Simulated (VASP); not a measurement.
# GaN (P6_3mc) in VASP: a series of runs

The runs below take GaN through single point, with PBE, r2SCAN.

Everything below comes from runs of VASP 6.6.1. Logs are shortened: lines on timing, memory, paths and dates and some standing lists are left out, and cuts for length are marked.

## Step 1: The cell of the first run

It takes space group P6_3mc (No. 186, hexagonal). Conventional cell: a = 3.183 Å, b = 3.183 Å, c = 5.184 Å, α = 90.00°, β = 90.00°, γ = 120.00°. Ga (site symmetry 3m) has 4 N at 1.95 Å within 2.6 Å. Within 2.6 Å of N (site symmetry 3m) lie 4 Ga at 1.95 Å.

## Step 2: Single point, PBE

Contents of INCAR:

```
SYSTEM = GaN
ALGO = Normal
EDIFF = 1E-6
ENCUT = 520
GGA = PE
ISIF = 2
ISMEAR = -1
LASPH = .True.
LCHARG = .False.
LREAL = .False.
LWAVE = .False.
NBANDS = 26
NELM = 100
PREC = Accurate
SIGMA = 0.02
```

Contents of KPOINTS:

```
k-points
0
Gamma
  12 12 6
  0 0 0
```

Contents of POSCAR:

```
GaN
1.0
    3.1831495813      0.0000000000      0.0000000000
   -1.5915747906      2.7566884014      0.0000000000
    0.0000000000      0.0000000000      5.1836255286
Ga N
2 2
Direct
    0.3333333333      0.6666666667     -0.0008868509
    0.6666666667      0.3333333333      0.4991131491
    0.3333333333      0.6666666667      0.3758868509
    0.6666666667      0.3333333333      0.8758868509
```

Potentials or basis: VASP PAW PBE potentials, release 64 (Ga_d, N).

The run is started by

```bash
> cat potpaw_PBE.64/Ga_d/POTCAR potpaw_PBE.64/N/POTCAR > POTCAR
> mpirun -np 1 vasp_std > vasp.out
```

OUTCAR:

```text
SYSTEM = GaN
   EDIFF = 1E-6
   ENCUT = 520
   GGA = PE
   ISIF = 2
   ISMEAR = -1
   LASPH = .True.
   LREAL = .False.
   NELM = 100
   PREC = Accurate

 ion  position               nearest neighbor table
   1  0.333  0.667  0.999-   4 1.95   4 1.95   4 1.95   3 1.95
   2  0.667  0.333  0.499-   3 1.95   3 1.95   3 1.95   4 1.95
   3  0.333  0.667  0.376-   2 1.95   2 1.95   2 1.95   1 1.95
   4  0.667  0.333  0.876-   1 1.95   1 1.95   1 1.95   2 1.95

  LATTYP: Found a hexagonal cell.
 ALAT       =     3.1831495813
 C/A-ratio  =     1.6284580401

  Lattice vectors:

 A1 = (   3.1831495813,   0.0000000000,   0.0000000000)
 A2 = (  -1.5915747906,   2.7566884014,   0.0000000000)
 A3 = (   0.0000000000,   0.0000000000,   5.1836255286)

Analysis of symmetry for initial positions (statically):
=====================================================================
 Subroutine PRICEL returns:
 Original cell was already a primitive cell.

 Routine SETGRP: Setting up the symmetry group for a
 hexagonal supercell.

 Subroutine GETGRP returns: Found 12 space group operations
 (whereof  6 operations were pure point group operations)
 out of a pool of 24 trial point group operations.

The static configuration has the point symmetry C_3v.
 The point group associated with its full space group is C_6v.

Analysis of symmetry for dynamics (positions and initial velocities):
=====================================================================
 Subroutine PRICEL returns:
 Original cell was already a primitive cell.

 Routine SETGRP: Setting up the symmetry group for a
 hexagonal supercell.

 Subroutine GETGRP returns: Found 12 space group operations
 (whereof  6 operations were pure point group operations)
 out of a pool of 24 trial point group operations.

The dynamic configuration has the point symmetry C_3v.
 The point group associated with its full space group is C_6v.

 Subroutine INISYM returns: Found 12 space group operations
 (whereof  6 operations are pure point group operations),
 and found     1 'primitive' translations

----------------------------------------------------------------------------------------

                                     Primitive cell

  volume of cell :      45.4861

  direct lattice vectors                    reciprocal lattice vectors
     3.183149581  0.000000000  0.000000000     0.314154260  0.181377046  0.000000000
    -1.591574791  2.756688401  0.000000000     0.000000000  0.362754093  0.000000000
     0.000000000  0.000000000  5.183625529     0.000000000  0.000000000  0.192915170

  length of vectors
     3.183149581  3.183149581  5.183625529     0.362754093  0.362754093  0.192915170

  position of ions in fractional coordinates (direct lattice)
     0.333333333  0.666666667  0.999113149
     0.666666667  0.333333333  0.499113149
     0.333333333  0.666666667  0.375886851
     0.666666667  0.333333333  0.875886851

  ion indices of the primitive-cell ions
   primitive index   ion index
                 1           1
                 2           2
                 3           3
                 4           4

----------------------------------------------------------------------------------------

 KPOINTS: k-points

Automatic generation of k-mesh.
 Grid dimensions read from file:
 generate k-points for:   12   12    6

 Generating k-lattice:

  Cartesian coordinates                     Fractional coordinates (reciprocal lattice)
     0.026179522  0.015114754  0.000000000     0.083333333  0.000000000  0.000000000
     0.000000000  0.030229508  0.000000000     0.000000000  0.083333333  0.000000000
     0.000000000  0.000000000  0.032152528     0.000000000  0.000000000  0.166666667

  Length of vectors
     0.030229508  0.030229508  0.032152528

  Shift w.r.t. Gamma in fractional coordinates (k-lattice)
     0.000000000  0.000000000  0.000000000

 Subroutine IBZKPT returns following result:
 ===========================================

 Found     76 irreducible k-points:

 Following reciprocal coordinates:
            Coordinates               Weight
  0.000000  0.000000  0.000000      1.000000
  0.083333  0.000000  0.000000      6.000000
  0.166667  0.000000  0.000000      6.000000
  0.250000  0.000000  0.000000      6.000000
  0.333333  0.000000  0.000000      6.000000
  0.416667 -0.000000  0.000000      6.000000
[... 16 lines left out ...]
  0.250000  0.000000  0.166667     12.000000
  0.333333  0.000000  0.166667     12.000000
 [... further k-points ...]
   k-points           NKPTS =     76   k-points in BZ     NKDIM =     76   number of bands    NBANDS=     26
   number of dos      NEDOS =    301   number of ions     NIONS =      4
   total plane-waves  NPLWV =  23040
   dimension x,y,z NGX =    24 NGY =   24 NGZ =   40
   dimension x,y,z NGXF=    48 NGYF=   48 NGZF=   80
   ions per type =               2   2
   NGX,Y,Z   is equivalent  to a cutoff of  12.53, 12.53, 12.83 a.u.
   NGXF,Y,Z  is equivalent  to a cutoff of  25.07, 25.07, 25.66 a.u.
 SYSTEM =  GaN
   PREC   = accura    normal or accurate (medium, high low for compatibility)
   ISTART =      0    job   : 0-new  1-cont  2-samecut
   ICHARG =      2    charge: 1-file 2-atom 10-const
   ISPIN  =      1    spin polarized calculation?
   LNONCOLLINEAR =      F non collinear calculations
   LSORBIT =      F    spin-orbit coupling
   LASPH  =      T    aspherical Exc in radial PAW
   ENCUT  =  520.0 eV  38.22 Ry    6.18 a.u.   5.92  5.92  9.64*2*pi/ulx,y,z
   NELM   =    100;   NELMIN=  2; NELMDL= -5     # of ELM steps
   EDIFF  = 0.1E-05   stopping-criterion for ELM
   LREAL  =      F    real-space projection
   EDIFFG = 0.1E-04   stopping-criterion for IOM
   NSW    =      0    number of steps for IOM
   IBRION =     -1    ionic relax: 0-MD 1-quasi-New 2-CG
   NFREE  =      0    steps in history (QN), initial steepest desc. (CG)
   ISIF   =      2    stress and relaxation
   ISYM   =      2    0-nonsym 1-usesym 2-fastsym
   POTIM  = 0.5000    time-step for ionic-motion
   TEBEG  =    0.0;   TEEND  =   0.0 temperature during run
   PSTRESS=    0.0 pullay stress
   NELECT =      36.0000    total number of electrons
   NUPDOWN=      -1.0000    fix difference up-down
   EMIN   =  10.00;   EMAX   =-10.00  energy-range for DOS
   EFERMI =   0.00;   METHOD = LEGACY
   ISMEAR =    -1;   SIGMA  =   0.02  broadening in eV -4-tet -1-fermi 0-gaus
   EFERMI_NEDOS =   21; number of points for ismear=-14 and -15
   IALGO  =     38    algorithm
   IMIX   =      4    mixing-type and parameters
     AMIX     =   0.40;   BMIX     =  1.00
     AMIX_MAG =   1.60;   BMIX_MAG =  1.00
  volume/ion in A,a.u.               =      11.37        76.74
  Fermi-wavevector in a.u.,A,eV,Ry     =   1.514315  2.861640 31.200198  2.293150
  Thomas-Fermi vector in A             =   2.623989
   LORBIT       =      0    0 simple, 1 ext, 2 COOP (PROOUT), +10 PAW based schemes
   GGA     = PE    functional components
   LHFCALC =     F    Hartree Fock is set to
   AEXX    =    0.0000 exact exchange contribution
   IVDW    =     0    specifies the selected vdW correction
   LEPSILON=     F    determine dielectric tensor
   LRPA    =     F    only Hartree local field effects (RPA)
 non-spin polarized calculation
  energy-cutoff  :      520.00
  volume of cell :       45.49
 maximum number of plane-waves:      1248
 NGX is ok and might be reduce to    24

 number of electron      35.9999993 magnetization

 Free energy of the ion-electron system (eV)
  ---------------------------------------------------
  ext. energy  EPLUGINS =         0.00000000
  ---------------------------------------------------
  free energy    TOTEN  =       -24.29726819 eV

  energy without entropy =      -24.29726819  energy(sigma->0) =      -24.29726819

 E-fermi :   5.8305     XC(G=0): -11.6932

 val. band max:        5.3663785444   @ k =   0.0000   0.0000   0.0000
 cond. band min:       7.3083041279   @ k =   0.0000   0.0000   0.0000
 fundamental gap:      1.9419255835
 Fermi energy:         5.8305443586

 k-point     1 :       0.0000    0.0000    0.0000
  band No.  band energies     occupation
      1     -10.6503      2.00000
      2      -9.7153      2.00000
      3      -8.0746      2.00000
      4      -8.0594      2.00000
      5      -8.0594      2.00000
      6      -7.9973      2.00000
[... 18 lines left out ...]
     25      17.1039      0.00000
     26      17.1039      0.00000

 k-point     2 :       0.0833    0.0000    0.0000
  band No.  band energies     occupation
      1     -10.5812      2.00000
      2      -9.6970      2.00000
      3      -8.0686      2.00000
      4      -8.0492      2.00000
      5      -8.0369      2.00000
      6      -7.9896      2.00000
[... 18 lines left out ...]
     25      16.7537      0.00000
     26      17.2596      0.00000

 k-point     3 :       0.1667    0.0000    0.0000
  band No.  band energies     occupation
      1     -10.3926      2.00000
      2      -9.6522      2.00000
      3      -8.0442      2.00000
      4      -8.0243      2.00000
      5      -7.9799      2.00000
      6      -7.9495      2.00000
[... 18 lines left out ...]
     25      16.7756      0.00000
     26      17.6222      0.00000

 k-point     4 :       0.2500    0.0000    0.0000
  band No.  band energies     occupation
      1     -10.1425      2.00000
      2      -9.6028      2.00000
      3      -8.0189      2.00000
      4      -7.9995      2.00000
      5      -7.9344      2.00000
      6      -7.8939      2.00000
[... 18 lines left out ...]
     25      16.8250      0.00000
     26      18.1073      0.00000

 k-point     5 :       0.3333    0.0000    0.0000
  band No.  band energies     occupation
      1      -9.9152      2.00000
      2      -9.5666      2.00000
      3      -8.0063      2.00000
      4      -7.9869      2.00000
      5      -7.9042      2.00000
      6      -7.8440      2.00000
[... 18 lines left out ...]
     25      16.9987      0.00000
     26      18.6045      0.00000

 k-point     6 :       0.4167   -0.0000    0.0000
  band No.  band energies     occupation
      1      -9.7723      2.00000
      2      -9.5485      2.00000
      3      -8.0072      2.00000
      4      -7.9843      2.00000
      5      -7.8912      2.00000
      6      -7.8416      2.00000
[... 427 lines left out ...]
 k-point    21 :       0.0833    0.0000    0.1667
  band No.  band energies     occupation
      1     -10.5023      2.00000
      2      -9.7268      2.00000
      3      -8.0592      2.00000
      4      -8.0473      2.00000
      5      -8.0237      2.00000
      6      -7.9958      2.00000
[... 18 lines left out ...]
     25      16.6023      0.00000
     26      17.0136      0.00000

 k-point    22 :       0.1667    0.0000    0.1667
  band No.  band energies     occupation
      1     -10.3218      2.00000
      2      -9.6745      2.00000
      3      -8.0405      2.00000
      4      -8.0209      2.00000
      5      -7.9823      2.00000
      6      -7.9525      2.00000
[... 18 lines left out ...]
     25      16.3743      0.00000
     26      17.4126      0.00000

 k-point    23 :       0.2500    0.0000    0.1667
  band No.  band energies     occupation
      1     -10.0854      2.00000
      2      -9.6160      2.00000
      3      -8.0193      2.00000
      4      -7.9931      2.00000
      5      -7.9479      2.00000
      6      -7.9014      2.00000
[... 18 lines left out ...]
     25      16.4932      0.00000
     26      17.9383      0.00000

 k-point    24 :       0.3333    0.0000    0.1667
  band No.  band energies     occupation
      1      -9.8741      2.00000
      2      -9.5723      2.00000
      3      -8.0108      2.00000
      4      -7.9769      2.00000
      5      -7.9202      2.00000
      6      -7.8523      2.00000
[... 18 lines left out ...]
     25      16.7317      0.00000
     26      18.5225      0.00000

 [... further k-points ...]

------------------------ aborting loop because EDIFF is reached ----------------------------------------

  FORCE on cell =-STRESS in cart. coord.  units (eV):
  Direction    XX          YY          ZZ          XY          YZ          ZX
  --------------------------------------------------------------------------------------
  -------------------------------------------------------------------------------------
  Total        1.7729441      1.7729441      1.8087351      0.0000000      0.0000000      0.0000000
  in kB       62.4492568     62.4492568     63.7099420      0.0000000      0.0000000      0.0000000
  external PRESSURE =      62.8694852 kB  Pullay stress =       0.0000000 kB

 VOLUME and BASIS-vectors are now :
 -----------------------------------------------------------------------------
  energy-cutoff  :      520.00
  volume of cell :       45.49
      direct lattice vectors                 reciprocal lattice vectors
     3.183149581  0.000000000  0.000000000     0.314154260  0.181377046  0.000000000
    -1.591574791  2.756688401  0.000000000     0.000000000  0.362754093  0.000000000
     0.000000000  0.000000000  5.183625529     0.000000000  0.000000000  0.192915170

 POSITION                                       TOTAL-FORCE (eV/Angst)
 -----------------------------------------------------------------------------------
     -0.00000      1.83779      5.17903        -0.000000      0.000000      0.004536
      1.59157      0.91890      2.58722         0.000000      0.000000      0.004536
     -0.00000      1.83779      1.94846        -0.000000      0.000000     -0.004536
      1.59157      0.91890      4.54027         0.000000      0.000000     -0.004536
 -----------------------------------------------------------------------------------
    total drift:                               -0.000001     -0.000001     -0.001095

  FREE ENERGIE OF THE ION-ELECTRON SYSTEM (eV)
  ---------------------------------------------------
  free  energy   TOTEN  =       -24.2972681882 eV

  energy  without entropy=      -24.2972681882  energy(sigma->0) =      -24.29726819
```

It took 1.9 min on 1 thread of Intel Xeon 8259CL, shared host; peak memory 0.21 GiB.

What came out:

| Item | Value |
| --- | --- |
| Free energy | -24.2973 eV |
| Pressure | 6.3 GPa |
| Largest force | 0.005 eV/Å |
| Band gap on the k mesh | 1.94 eV |

Forces in eV/Å, atoms in the order of the input:
```
Ga   0.000  0.000  0.005
Ga   0.000  0.000  0.005
N    0.000  0.000 -0.005
N    0.000  0.000 -0.005
```

Stress tensor (GPa, compression positive):
```
6.24 0.00 0.00
0.00 6.24 0.00
0.00 0.00 6.37
```

Caveat: the cell stands under pressure. A hybrid or GW would open this gap; PBE tends to underestimate it.

## Step 3: Single point, PBE (uniaxial z strain +4.0%)

Contents of INCAR:

```
SYSTEM = GaN
  PREC = Accurate
  ENCUT = 520
  EDIFF = 1E-7
  ISMEAR = -1
  SIGMA = 0.02
  LREAL = .FALSE.
  LASPH = .TRUE.
  NELM = 60
  ALGO = Normal
  ISIF = 2
  LWAVE = .FALSE.
  LCHARG = .FALSE.
  GGA = PE
  NBANDS = 26
```

Contents of KPOINTS:

```
Automatic mesh
0
G
  12 12 6
  0 0 0
```

Contents of POSCAR:

```
GaN
1.0
    3.1831495813      0.0000000000      0.0000000000
   -1.5915747906      2.7566884014      0.0000000000
    0.0000000000      0.0000000000      5.3925256374
Ga N
2 2
Direct
    0.3333333333      0.6666666667      0.0014344067
    0.6666666667      0.3333333333      0.5014344067
    0.3333333333      0.6666666667      0.3735655933
    0.6666666667      0.3333333333      0.8735655933
```

Potentials or basis: VASP PAW PBE potentials, release 64 (Ga_d, N).

The run is started by

```bash
> cat potpaw_PBE.64/Ga_d/POTCAR potpaw_PBE.64/N/POTCAR > POTCAR
> mpirun -np 1 vasp_std > vasp.out
```

Run time: 2.7 min. Hardware: 1 thread of Intel Xeon 8259CL, shared host; peak memory 0.21 GiB.

The run converged. Its results:

- Free energy: -24.2849 eV
- Pressure: -0.8 GPa
- Largest force: 0.032 eV/Å
- Band gap on the k mesh: 1.51 eV

Forces on the atoms (eV/Å):
```
Ga   0.000  0.000  0.032
Ga   0.000  0.000  0.032
N    0.000  0.000 -0.032
N    0.000  0.000 -0.032
```

Stress tensor (GPa, compression positive):
```
 2.96  0.00  0.00
 0.00  2.96  0.00
 0.00  0.00 -8.43
```

Levels at points of the mesh, in eV from the valence-band top:
```tsv
k point	band 16	band 17	band 18	band 19	band 20	band 21
(0.00, 0.00, 0.00)	-0.26	0.00	0.00	1.51	4.35	8.62
(0.50, 0.00, 0.00)	-2.52	-2.22	-1.01	5.15	5.23	5.59
(0.00, 0.00, 0.50)	-0.45	-0.45	-0.45	4.06	4.06	8.06
(0.50, 0.00, 0.50)	-2.05	-1.82	-1.82	4.09	4.09	7.45
```

Caveat: the cell differs from its parent crystal (uniaxial z strain +4.0%); the stress differs along the axes, from -8 to 3 GPa.

## Step 4: Single point, r2SCAN (strain -5.5%)

Contents of POSCAR:

```
GaN
1.0
    3.0093496141      0.0000000000      0.0000000000
   -1.5046748071      2.6061732147      0.0000000000
    0.0000000000      0.0000000000      4.9005995747
Ga N
2 2
Direct
    0.3333333333      0.6666666667     -0.0006759527
    0.6666666667      0.3333333333      0.4993240473
    0.3333333333      0.6666666667      0.3756759527
    0.6666666667      0.3333333333      0.8756759527
```

Contents of INCAR.step1:

```
PREC = Accurate
ENCUT = 520
ISMEAR = 0
SIGMA = 0.01
LREAL = False
LASPH = True
NELM = 100
NBANDS = 26
GGA = PE
ALGO = Normal
EDIFF = 1E-4
LWAVE = True
LCHARG = False
```

Contents of INCAR.step2:

```
PREC = Accurate
ENCUT = 520
EDIFF = 1E-6
ISMEAR = 0
SIGMA = 0.01
LREAL = False
LASPH = True
NELM = 100
ALGO = Normal
ISIF = 2
LWAVE = False
LCHARG = True
METAGGA = R2SCAN
LMIXTAU = True
LELF = True
LVHAR = True
NBANDS = 26
ISTART = 1
```

Contents of KPOINTS:

```
regular mesh
0
Gamma
  12 12 6
```

The run is started by

```bash
> cat potpaw_PBE.64/Ga_d/POTCAR potpaw_PBE.64/N/POTCAR > POTCAR
> cp INCAR.step1 INCAR
> mpirun -np 1 vasp_std > vasp.out
> cp INCAR.step2 INCAR
> mpirun -np 1 vasp_std > vasp.out
```

It took 6.2 min on 1 thread of Intel Xeon 8259CL, shared host; peak memory 0.2 GiB.

Results (log left out):

- Free energy: -42.8483 eV
- Pressure: 49.2 GPa
- Band gap on the k mesh: 3.50 eV

Forces in eV/Å, atoms in the order of the input:
```
Ga   0.000  0.000  0.003
Ga   0.000  0.000  0.003
N    0.000  0.000 -0.003
N    0.000  0.000 -0.003
```

Stress tensor (GPa, compression positive):
```
49.15  0.00  0.00
 0.00 49.15  0.00
 0.00  0.00 49.39
```

Levels at points of the mesh, in eV from the valence-band top:
```
           k point  band 16  band 17  band 18  band 19  band 20  band 21
(0.00, 0.00, 0.00)    -0.07     0.00     0.00     3.50     5.99    10.98
(0.50, 0.00, 0.00)    -3.52    -2.79    -1.27     6.07     6.71     7.46
(0.00, 0.00, 0.50)    -0.67    -0.67    -0.67     5.90     5.90    10.13
(0.50, 0.00, 0.50)    -2.48    -2.36    -2.36     5.41     5.41     9.49
```

Caveat: the cell differs from its parent crystal (strain -5.5%); the cell stands under pressure; the PAW data sets were made with another functional, which shifts forces and pressure a little. A k mesh can miss the band edges.

## Step 5: Overview

| level | cell | smearing | gap on the mesh (eV) | pressure (GPa) |
| --- | --- | --- | --- | --- |
| PBE | a = 3.183, b = 3.183, c = 5.184 Å, angles 90.0, 90.0, 120.0°, 4 atoms, atomic positions A | fermi-dirac 0.02 eV | 1.94 | 6.3 |
| PBE | a = 3.183, b = 3.183, c = 5.393 Å, angles 90.0, 90.0, 120.0°, 4 atoms, atomic positions B | fermi-dirac 0.02 eV | 1.51 | -0.8 |
| r2SCAN | a = 3.009, b = 3.009, c = 4.901 Å, angles 90.0, 90.0, 120.0°, 4 atoms, atomic positions C | gaussian 0.01 eV | 3.50 | 49.2 |

Alike in all rows: task single point; potentials or basis VASP PAW PBE potentials, release 64 (Ga_d, N); no spin polarisation; k mesh 12 × 12 × 6; cutoff (eV) 520.

Caveats: the cell stands under pressure (at least some runs); the stress differs along the axes, from -8 to 3 GPa (at least some runs); the PAW data sets were made with another functional, which shifts forces and pressure a little (at least some runs).

Total energies depend on the potentials used, so only differences within one code and one set of settings carry meaning.
